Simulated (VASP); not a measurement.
Input of a VASP 6.6.1 run:

File INCAR:

```
SYSTEM = MgS
ALGO = Normal ; EDIFF = 1E-6
ENCUT = 600 ; GGA = CA
GGA_COMPAT = .False. ; ISIF = 2
ISMEAR = 0 ; LASPH = .True.
LCHARG = .False. ; LREAL = .False.
LWAVE = .False. ; NBANDS = 11
NELM = 120 ; PREC = Accurate
SIGMA = 0.02
```

The input KPOINTS:

```
k-points
0
Gamma
  8 8 8
  0 0 0
```

POSCAR

```
MgS
1.0
    0.0000000000      2.5648455787      2.5648455787
    2.5648455787      0.0000000000      2.5648455787
    2.5648455787      2.5648455787      0.0000000000
Mg S
1 1
Direct
    0.0000000000      0.0000000000      0.0000000000
    0.5000000000      0.5000000000      0.5000000000
```

Potentials or basis: VASP PAW LDA potentials, release 64 (Mg, S).

Command:

```sh
$ cat potpaw_LDA.64/Mg/POTCAR potpaw_LDA.64/S/POTCAR > POTCAR
$ mpirun -np 1 vasp_std > vasp.out
```

What does it give for the band gap on the k mesh?

2.65 eV (least direct gap 3.84 eV).

Predict the pressure.

-0.6 GPa.

A k mesh can miss the band edges.

The LDA single point behind this (2 atoms in its input) took 14 s on one MPI rank of Intel Xeon 8481C. The host was shared, so the time is rough.
